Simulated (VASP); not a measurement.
# CaB15N16 (a cell with a defect) in VASP: further runs

The runs below take CaB15N16 (a cell with a defect) through single point, with PBE.

Everything below comes from runs of VASP 6.6.1. Logs are shortened: lines on timing, memory, paths and dates and some standing lists are left out, and cuts for length are marked.

## 1. The cell of the first run

The cell holds a defect, 32 atoms: a = 6.277 Å, b = 6.277 Å, c = 6.277 Å, α = 109.47°, β = 109.47°, γ = 109.47°.

## 2. Single point, PBE

Contents of INCAR:

```
SYSTEM = CaB15N16
ALGO = Normal ; EDIFF = 1E-7
ENCUT = 520 ; GGA = PE
ISIF = 2 ; ISMEAR = 0
LASPH = .True. ; LCHARG = .True.
LELF = .True. ; LREAL = Auto
LVHAR = .True. ; LWAVE = .False.
NBANDS = 90 ; NELECT = 136.0
NELM = 100 ; PREC = Accurate
SIGMA = 0.01
```

Contents of KPOINTS:

```
Automatic mesh
0
Gamma
  1 1 1
  0.25 0.25 0.25
```

Contents of POSCAR:

```
CaB15N16
1.0
   -3.6241103800      3.6241103800     -3.6241103800
    3.6241103800      3.6241103800      3.6241103800
    3.6241103800     -3.6241103800     -3.6241103800
B Ca N
15 1 16
Direct
   -0.0137227725     -0.0137227725     -0.0101202413
    0.0036025311      0.2500000000      0.7637227725
    0.0036025311      0.5137227725      0.5000000000
   -0.0137227725      0.7398797587      0.2362772275
    0.2500000000      0.0036025311      0.7637227725
    0.2500000000      0.5137227725      0.2536025311
    0.2500000000      0.7500000000      0.0000000000
    0.5137227725      0.0036025311      0.5000000000
    0.5137227725      0.2500000000      0.2536025311
    0.4963974689      0.4963974689      0.0101202413
    0.4963974689      0.7601202413      0.7463974689
    0.7398797587     -0.0137227725      0.2362772275
    0.7500000000      0.2500000000      0.0000000000
    0.7601202413      0.4963974689      0.7463974689
    0.7500000000      0.7500000000      0.5000000000
    0.2500000000      0.2500000000      0.5000000000
   -0.0625793410     -0.0625793410      0.1874206590
   -0.0054729956      0.2500000000      0.0067598823
    0.0122328779      0.5054729956      0.7554729956
   -0.0054729956      0.7567598823      0.5000000000
    0.2500000000     -0.0054729956      0.0067598823
    0.2500000000      0.2500000000      0.8125793410
    0.2500000000      0.5625793410      0.5000000000
    0.2500000000      0.7567598823      0.2445270044
    0.5054729956      0.0122328779      0.7554729956
    0.5625793410      0.2500000000      0.5000000000
    0.5054729956      0.5054729956      0.2622328779
    0.4877671221      0.7432401177     -0.0067598823
    0.7567598823     -0.0054729956      0.5000000000
    0.7567598823      0.2500000000      0.2445270044
    0.7432401177      0.4877671221     -0.0067598823
    0.7432401177      0.7432401177      0.7377671221
```

Potentials or basis: VASP PAW PBE potentials, release 64 (B, Ca_sv, N).

On the command line:

```
> cat potpaw_PBE.64/B/POTCAR potpaw_PBE.64/Ca_sv/POTCAR potpaw_PBE.64/N/POTCAR > POTCAR
> mpirun -np 1 vasp_std > vasp.out
```

OUTCAR:

```text
SYSTEM = CaB15N16
   EDIFF = 1E-7
   ENCUT = 520
   GGA = PE
   ISIF = 2
   ISMEAR = 0
   LASPH = .True.
   LREAL = Auto
   NELECT = 136.0
   NELM = 100
   PREC = Accurate

 ion  position               nearest neighbor table
   1  0.986  0.986  0.990-  17 1.47  32 1.55  21 1.61  18 1.61  16 2.62
   2  0.004  0.250  0.764-  22 1.47  18 1.55  29 1.61  19 1.61  16 2.62
   3  0.004  0.514  0.500-  23 1.47  20 1.55  30 1.61  19 1.61  16 2.62
   4  0.986  0.740  0.236-  17 1.47  31 1.55  24 1.61  20 1.61  16 2.62
   5  0.250  0.004  0.764-  22 1.47  21 1.55  20 1.61  25 1.61  16 2.62
   6  0.250  0.514  0.254-  23 1.47  24 1.55  18 1.61  27 1.61  16 2.62
   7  0.250  0.750  0.000-  21 1.52  24 1.52  19 1.52  28 1.52
   8  0.514  0.004  0.500-  26 1.47  29 1.55  24 1.61  25 1.61  16 2.62
   9  0.514  0.250  0.254-  26 1.47  30 1.55  21 1.61  27 1.61  16 2.62
  10  0.496  0.496  0.010-  22 1.47  27 1.55  28 1.61  31 1.61  16 2.62
  11  0.496  0.760  0.746-  23 1.47  25 1.55  28 1.61  32 1.61  16 2.62
  12  0.740  0.986  0.236-  17 1.47  28 1.55  29 1.61  30 1.61  16 2.62
  13  0.750  0.250  0.000-  18 1.52  30 1.52  25 1.52  31 1.52
  14  0.760  0.496  0.746-  26 1.47  19 1.55  31 1.61  32 1.61  16 2.62
  15  0.750  0.750  0.500-  20 1.52  29 1.52  27 1.52  32 1.52
  16  0.250  0.250  0.500-  17 1.96  22 1.96  23 1.96  26 1.96  11 2.62  10 2.62  14 2.62   1 2.62
                             4 2.62  12 2.62   3 2.62   5 2.62   6 2.62   8 2.62   9 2.62   2 2.62
  17  0.937  0.937  0.187-   1 1.47   4 1.47  12 1.47  16 1.96
  18  0.995  0.250  0.007-  13 1.52   2 1.55   6 1.61   1 1.61
  19  0.012  0.505  0.755-   7 1.52  14 1.55   2 1.61   3 1.61
  20  0.995  0.757  0.500-  15 1.52   3 1.55   5 1.61   4 1.61
  21  0.250  0.995  0.007-   7 1.52   5 1.55   9 1.61   1 1.61
  22  0.250  0.250  0.813-  10 1.47   5 1.47   2 1.47  16 1.96
[... 8 lines left out ...]
  31  0.743  0.488  0.993-  13 1.52   4 1.55  10 1.61  14 1.61
  32  0.743  0.743  0.738-  15 1.52   1 1.55  14 1.61  11 1.61

  LATTYP: Found a body centered cubic cell.
 ALAT       =     7.2482207600

  Lattice vectors:

 A1 = (  -3.6241103800,   3.6241103800,  -3.6241103800)
 A2 = (   3.6241103800,   3.6241103800,   3.6241103800)
 A3 = (   3.6241103800,  -3.6241103800,  -3.6241103800)

Analysis of symmetry for initial positions (statically):
=====================================================================
 Subroutine PRICEL returns:
 Original cell was already a primitive cell.

 Routine SETGRP: Setting up the symmetry group for a
 body centered cubic supercell.

 Subroutine GETGRP returns: Found 24 space group operations
 (whereof  2 operations were pure point group operations)
 out of a pool of 48 trial point group operations.

The static configuration has the point symmetry C_1h.
 The point group associated with its full space group is T_d .

Analysis of symmetry for dynamics (positions and initial velocities):
=====================================================================
 Subroutine PRICEL returns:
 Original cell was already a primitive cell.

 Routine SETGRP: Setting up the symmetry group for a
 body centered cubic supercell.

 Subroutine GETGRP returns: Found 24 space group operations
 (whereof  2 operations were pure point group operations)
 out of a pool of 48 trial point group operations.

The dynamic configuration has the point symmetry C_1h.
 The point group associated with its full space group is T_d .

 Subroutine INISYM returns: Found 24 space group operations
 (whereof  2 operations are pure point group operations),
 and found     1 'primitive' translations

----------------------------------------------------------------------------------------

                                     Primitive cell

  volume of cell :     190.3988

  direct lattice vectors                    reciprocal lattice vectors
    -3.624110380  3.624110380 -3.624110380     0.000000000  0.137964893 -0.137964893
     3.624110380  3.624110380  3.624110380     0.137964893  0.137964893  0.000000000
     3.624110380 -3.624110380 -3.624110380     0.137964893  0.000000000 -0.137964893

  length of vectors
     6.277143310  6.277143310  6.277143310     0.195111823  0.195111823  0.195111823

  position of ions in fractional coordinates (direct lattice)
     0.986277227  0.986277227  0.989879759
     0.003602531  0.250000000  0.763722773
     0.003602531  0.513722773  0.500000000
     0.986277227  0.739879759  0.236277227
     0.250000000  0.003602531  0.763722773
     0.250000000  0.513722773  0.253602531
[... 24 lines left out ...]
     0.743240118  0.487767122  0.993240118
     0.743240118  0.743240118  0.737767122

  ion indices of the primitive-cell ions
   primitive index   ion index
                 1           1
                 2           2
                 3           3
                 4           4
                 5           5
                 6           6
[... 24 lines left out ...]
                31          31
                32          32

----------------------------------------------------------------------------------------

 KPOINTS: Automatic mesh

Automatic generation of k-mesh.
 Grid dimensions read from file:
 generate k-points for:    1    1    1

 Generating k-lattice:

  Cartesian coordinates                     Fractional coordinates (reciprocal lattice)
     0.000000000  0.137964893 -0.137964893     1.000000000  0.000000000  0.000000000
     0.137964893  0.137964893  0.000000000     0.000000000  1.000000000  0.000000000
     0.137964893  0.000000000 -0.137964893     0.000000000  0.000000000  1.000000000

  Length of vectors
     0.195111823  0.195111823  0.195111823

  Shift w.r.t. Gamma in fractional coordinates (k-lattice)
     0.250000000  0.250000000  0.250000000

 Subroutine IBZKPT returns following result:
 ===========================================

 Found      1 irreducible k-points:

 Following reciprocal coordinates:
            Coordinates               Weight
  0.250000  0.250000  0.250000      2.000000
   k-points           NKPTS =      1   k-points in BZ     NKDIM =      1   number of bands    NBANDS=     90
   number of dos      NEDOS =    301   number of ions     NIONS =     32
   total plane-waves  NPLWV = 110592
   dimension x,y,z NGX =    48 NGY =   48 NGZ =   48
   dimension x,y,z NGXF=    96 NGYF=   96 NGZF=   96
   ions per type =              15   1  16
   NGX,Y,Z   is equivalent  to a cutoff of  12.71, 12.71, 12.71 a.u.
   NGXF,Y,Z  is equivalent  to a cutoff of  25.42, 25.42, 25.42 a.u.
 SYSTEM =  CaB15N16
   PREC   = accura    normal or accurate (medium, high low for compatibility)
   ISTART =      0    job   : 0-new  1-cont  2-samecut
   ICHARG =      2    charge: 1-file 2-atom 10-const
   ISPIN  =      1    spin polarized calculation?
   LNONCOLLINEAR =      F non collinear calculations
   LSORBIT =      F    spin-orbit coupling
   LASPH  =      T    aspherical Exc in radial PAW
   ENCUT  =  520.0 eV  38.22 Ry    6.18 a.u.  11.67 11.67 11.67*2*pi/ulx,y,z
   NELM   =    100;   NELMIN=  2; NELMDL= -5     # of ELM steps
   EDIFF  = 0.1E-06   stopping-criterion for ELM
   LREAL  =      T    real-space projection
   EDIFFG = 0.1E-05   stopping-criterion for IOM
   NSW    =      0    number of steps for IOM
   IBRION =     -1    ionic relax: 0-MD 1-quasi-New 2-CG
   NFREE  =      0    steps in history (QN), initial steepest desc. (CG)
   ISIF   =      2    stress and relaxation
   ISYM   =      2    0-nonsym 1-usesym 2-fastsym
   POTIM  = 0.5000    time-step for ionic-motion
   TEBEG  =    0.0;   TEEND  =   0.0 temperature during run
   PSTRESS=    0.0 pullay stress
   NELECT =     136.0000    total number of electrons
   NUPDOWN=      -1.0000    fix difference up-down
   EMIN   =  10.00;   EMAX   =-10.00  energy-range for DOS
   EFERMI =   0.00;   METHOD = LEGACY
   ISMEAR =     0;   SIGMA  =   0.01  broadening in eV -4-tet -1-fermi 0-gaus
   EFERMI_NEDOS =   21; number of points for ismear=-14 and -15
   IALGO  =     38    algorithm
   IMIX   =      4    mixing-type and parameters
     AMIX     =   0.40;   BMIX     =  1.00
     AMIX_MAG =   1.60;   BMIX_MAG =  1.00
  volume/ion in A,a.u.               =       5.95        40.15
  Fermi-wavevector in a.u.,A,eV,Ry     =   1.463411  2.765446 29.137862  2.141572
  Thomas-Fermi vector in A             =   2.579509
   LORBIT       =      0    0 simple, 1 ext, 2 COOP (PROOUT), +10 PAW based schemes
   GGA     = PE    functional components
   LHFCALC =     F    Hartree Fock is set to
   AEXX    =    0.0000 exact exchange contribution
   IVDW    =     0    specifies the selected vdW correction
   LEPSILON=     F    determine dielectric tensor
   LRPA    =     F    only Hartree local field effects (RPA)
 non-spin polarized calculation
 Gauss-broadening in eV      SIGMA  =   0.01
  energy-cutoff  :      520.00
  volume of cell :      190.40
 maximum number of plane-waves:      5072
 NGX is ok and might be reduce to    48

 number of electron     135.9999998 magnetization

 Free energy of the ion-electron system (eV)
  ---------------------------------------------------
  ext. energy  EPLUGINS =         0.00000000
  ---------------------------------------------------
  free energy    TOTEN  =      -254.24944491 eV

  energy without entropy =     -254.24944491  energy(sigma->0) =     -254.24944491

 E-fermi :   8.2143     XC(G=0): -12.9666

 val. band max:        8.1365629762   @ k =   0.2500   0.2500   0.2500
 cond. band min:      14.1557479514   @ k =   0.2500   0.2500   0.2500
 fundamental gap:      6.0191849752
 Fermi energy:         8.2143468227

 k-point     1 :       0.2500    0.2500    0.2500
  band No.  band energies     occupation
      1     -28.8410      2.00000
      2     -11.9586      2.00000
      3     -11.9586      2.00000
      4     -11.9586      2.00000
      5     -10.5753      2.00000
      6     -10.5753      2.00000
[... 72 lines left out ...]
     79      15.1522      0.00000
     80      15.7702      0.00000
 [bands above 80 left out]

------------------------ aborting loop because EDIFF is reached ----------------------------------------

  FORCE on cell =-STRESS in cart. coord.  units (eV):
  Direction    XX          YY          ZZ          XY          YZ          ZX
  --------------------------------------------------------------------------------------
  -------------------------------------------------------------------------------------
  Total       51.6184164     51.6184164     51.6184164     -0.0000000      0.0000000     -0.0000000
  in kB      434.3611934    434.3611934    434.3611934     -0.0000000      0.0000000     -0.0000000
  external PRESSURE =     434.3611934 kB  Pullay stress =       0.0000000 kB

 VOLUME and BASIS-vectors are now :
 -----------------------------------------------------------------------------
  energy-cutoff  :      520.00
  volume of cell :      190.40
      direct lattice vectors                 reciprocal lattice vectors
    -3.624110380  3.624110380 -3.624110380     0.000000000  0.137964893 -0.137964893
     3.624110380  3.624110380  3.624110380     0.137964893  0.137964893  0.000000000
     3.624110380 -3.624110380 -3.624110380     0.137964893  0.000000000 -0.137964893

 POSITION                                       TOTAL-FORCE (eV/Angst)
 -----------------------------------------------------------------------------------
      3.58743      3.56132     -3.58743        -0.015177      0.009714      0.015177
      3.66079     -1.84873     -1.87484         0.015177     -0.015177      0.009714
      3.66079      0.06279      0.03668         0.015177     -0.009714      0.015177
     -0.03668      5.39949     -1.74927        -0.015177     -0.015177     -0.009714
      1.87484     -1.84873     -3.66079        -0.009714     -0.015177     -0.015177
      1.87484      1.84873      0.03668        -0.009714      0.015177      0.015177
[... 24 lines left out ...]
      2.67375      0.86169     -4.52547         0.010713      0.010713      0.005114
      2.67375      2.71342     -2.67375         0.010713     -0.005114     -0.010713
 -----------------------------------------------------------------------------------
    total drift:                               -0.000007     -0.000007      0.000007

  FREE ENERGIE OF THE ION-ELECTRON SYSTEM (eV)
  ---------------------------------------------------
  free  energy   TOTEN  =      -254.2494449136 eV

  energy  without entropy=     -254.2494449136  energy(sigma->0) =     -254.24944491
```

Wall time 51 s (1 thread of Intel Xeon Platinum 8488C (Sapphire Rapids), shared host); peak memory 0.33 GiB.

Results:

```yaml
Free_energy: -254.2494 eV
Largest_force: 0.067 eV/Å
```

Forces in eV/Å, atoms in the order of the input:
```
B   -0.015  0.010  0.015
B    0.015 -0.015  0.010
B    0.015 -0.010  0.015
B   -0.015 -0.015 -0.010
B   -0.010 -0.015 -0.015
B   -0.010  0.015  0.015
B    0.000  0.000  0.000
B   -0.015 -0.010 -0.015
B   -0.015  0.015  0.010
B    0.015  0.010 -0.015
B    0.015  0.015 -0.010
B    0.010 -0.015  0.015
B    0.000  0.000  0.000
B    0.010  0.015 -0.015
B    0.000  0.000  0.000
Ca   0.000  0.000  0.000
N   -0.038 -0.038  0.038
N   -0.011  0.011 -0.005
N   -0.005 -0.011  0.011
N   -0.011  0.005 -0.011
N    0.005  0.011  0.011
N    0.038 -0.038 -0.038
N    0.038  0.038  0.038
N    0.005 -0.011 -0.011
N   -0.011 -0.011  0.005
N   -0.038  0.038 -0.038
N   -0.011 -0.005  0.011
N   -0.005  0.011 -0.011
N    0.011  0.005  0.011
N    0.011 -0.011 -0.005
N    0.011  0.011  0.005
N    0.011 -0.005 -0.011
```

Levels at points of the mesh, in eV from the Fermi level:
| k point | band 65 | band 66 | band 67 | band 68 | band 69 | band 70 | band 71 | band 72 |
| --- | --- | --- | --- | --- | --- | --- | --- | --- |
| (0.25, 0.25, 0.25) | -0.99 | -0.08 | -0.08 | -0.08 | 5.94 | 5.94 | 6.36 | 6.36 |

Caveat: the k points lie up to 1.23 Å⁻¹ apart, too coarse for converged energies, forces and pressures; the cell carries a net charge on a neutralising background, which shifts energy and pressure; the cell is charged against a uniform background, so pressure and absolute levels hang on convention.

## 3. Single point, PBE

Contents of INCAR:

```
PREC = Accurate
ENCUT = 520
EDIFF = 1E-7
ISMEAR = 0
SIGMA = 0.01
LREAL = Auto
LASPH = True
NELM = 60
ALGO = Normal
ISIF = 2
LWAVE = False
LCHARG = False
GGA = PE
NELECT = 134.0
NBANDS = 90
```

KPOINTS is that of step 2.

Contents of POSCAR:

```
CaB15N16
1.0
   -3.6241103800      3.6241103800     -3.6241103800
    3.6241103800      3.6241103800      3.6241103800
    3.6241103800     -3.6241103800     -3.6241103800
B Ca N
15 1 16
Direct
   -0.0109591975     -0.0109591975     -0.0110565295
   -0.0000973320      0.2500000000      0.7609591975
   -0.0000973320      0.5109591975      0.5000000000
   -0.0109591975      0.7389434705      0.2390408025
    0.2500000000     -0.0000973320      0.7609591975
    0.2500000000      0.5109591975      0.2499026680
    0.2500000000      0.7500000000      0.0000000000
    0.5109591975     -0.0000973320      0.5000000000
    0.5109591975      0.2500000000      0.2499026680
    0.5000973320      0.5000973320      0.0110565295
    0.5000973320      0.7610565295      0.7500973320
    0.7389434705     -0.0109591975      0.2390408025
    0.7500000000      0.2500000000      0.0000000000
    0.7610565295      0.5000973320      0.7500973320
    0.7500000000      0.7500000000      0.5000000000
    0.2500000000      0.2500000000      0.5000000000
   -0.0661907157     -0.0661907157      0.1838092843
   -0.0039450934      0.2500000000      0.0074016238
    0.0113467172      0.5039450934      0.7539450934
   -0.0039450934      0.7574016238      0.5000000000
    0.2500000000     -0.0039450934      0.0074016238
    0.2500000000      0.2500000000      0.8161907157
    0.2500000000      0.5661907157      0.5000000000
    0.2500000000      0.7574016238      0.2460549066
    0.5039450934      0.0113467172      0.7539450934
    0.5661907157      0.2500000000      0.5000000000
    0.5039450934      0.5039450934      0.2613467172
    0.4886532828      0.7425983762     -0.0074016238
    0.7574016238     -0.0039450934      0.5000000000
    0.7574016238      0.2500000000      0.2460549066
    0.7425983762      0.4886532828     -0.0074016238
    0.7425983762      0.7425983762      0.7386532828
```

Potentials or basis: VASP PAW PBE potentials, release 64 (B, Ca_sv, N).

On the command line:

```
> cat potpaw_PBE.64/B/POTCAR potpaw_PBE.64/Ca_sv/POTCAR potpaw_PBE.64/N/POTCAR > POTCAR
> mpirun -np 1 vasp_std > vasp.out
```

Run time: 54 s. Hardware: 1 thread of Intel Xeon Platinum 8488C (Sapphire Rapids), shared host; peak memory 0.32 GiB.

It converged, with:

```yaml
Free_energy: -270.2235 eV
Largest_force: 0.069 eV/Å
```

Forces on the atoms (eV/Å):
```
B    0.002  0.019 -0.002
B   -0.002  0.002  0.019
B   -0.002 -0.019 -0.002
B    0.002  0.002 -0.019
B   -0.019  0.002  0.002
B   -0.019 -0.002 -0.002
B    0.000  0.000  0.000
B    0.002 -0.019  0.002
B    0.002 -0.002  0.019
B   -0.002  0.019  0.002
B   -0.002 -0.002 -0.019
B    0.019  0.002 -0.002
B    0.000  0.000  0.000
B    0.019 -0.002  0.002
B    0.000  0.000  0.000
Ca   0.000  0.000  0.000
N   -0.040 -0.040  0.040
N    0.015 -0.015 -0.032
N   -0.032  0.015 -0.015
N    0.015  0.032  0.015
N    0.032 -0.015 -0.015
N    0.040 -0.040 -0.040
N    0.040  0.040  0.040
N    0.032  0.015  0.015
N    0.015  0.015  0.032
N   -0.040  0.040 -0.040
N    0.015 -0.032 -0.015
N   -0.032 -0.015  0.015
N   -0.015  0.032 -0.015
N   -0.015  0.015 -0.032
N   -0.015 -0.015  0.032
N   -0.015 -0.032  0.015
```

Levels at points of the mesh, in eV from the Fermi level:
```csv
k point,band 65,band 66,band 67,band 68,band 69,band 70,band 71,band 72
"(0.25, 0.25, 0.25)",-0.96,0.00,0.00,0.00,6.08,6.08,6.53,6.53
```

Caveat: the k points lie up to 1.23 Å⁻¹ apart, too coarse for converged energies, forces and pressures; the cell carries a net charge on a neutralising background, which shifts energy and pressure; the cell is charged against a uniform background, so pressure and absolute levels hang on convention.
